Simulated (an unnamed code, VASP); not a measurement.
## NiO in VASP and in the unnamed code

```
Ni O
1.0
     0.00000    2.28355    2.28355
     2.28355    0.00000    2.28355
     2.28355    2.28355    0.00000
Ni O
1 1
Direct
  0.00000 0.00000 0.00000
  0.25000 0.25000 0.25000
```

Alike in both runs: task relaxation of cell and atoms; functional HF; k mesh 5 × 5 × 5; occupations fermi-dirac, width 0.05 eV; collinear spin.

|  | VASP | unnamed code |
| --- | --- | --- |
| version | VASP 6.6.1 | unnamed code |
| potentials or method | VASP PAW PBE potentials, release 64 (Ni, O) | unnamed-code PAW |
| plane-wave cutoff (eV) | 600 | 420 |
| valence electrons in the cell | 16 | 24 |

The unnamed code gave:

- gap on the k mesh at the Fermi level, each at its own relaxed structure (eV): 4.87
- net moment per atom (μB): 1.00
- size of the moment on the site where the two differ most (μB): 2.37
- relaxed volume (Å³/atom): 11.09
- relaxed length of the cell vector where the two differ most in proportion (Å): 3.154

Q: Which values does VASP return?

A: gap on the k mesh at the Fermi level, each at its own relaxed structure (eV): 4.86; net moment per atom (μB): 1.00; size of the moment on the site where the two differ most (μB): 2.17; relaxed volume (Å³/atom): 11.04; relaxed length of the cell vector where the two differ most in proportion (Å): 3.149.

VASP's potentials were made for PBE, not for HF. Site moments also hang on the region over which each program counts them. VASP's potentials hold 16 valence electrons a cell and the unnamed code's 24, so a difference there can come from the potentials and not from the codes.

The k mesh is coarse, so the values compare programs but aren't converged. Noted on the unnamed code's run: the magnetic or orbital state may not be the lowest; Pulay correction over one GPa; odd divisions of the mesh miss points on the zone boundary, where band edges often lie, so the gap on the mesh can be too wide; the plane-wave basis is chosen anew once the cell has moved, so the energies of steps on either side of that aren't comparable.

Run times:

- unnamed code: 86 s of wall time on 1 NVIDIA H100 GPU, with 2 threads of an AMD EPYC 7R13 (Zen 3).

Each run was timed once on a shared host, so it is rough. The unnamed code's time covers its whole relaxation, of 7 steps. The unnamed code was a development build. These times show the scale of the cost.
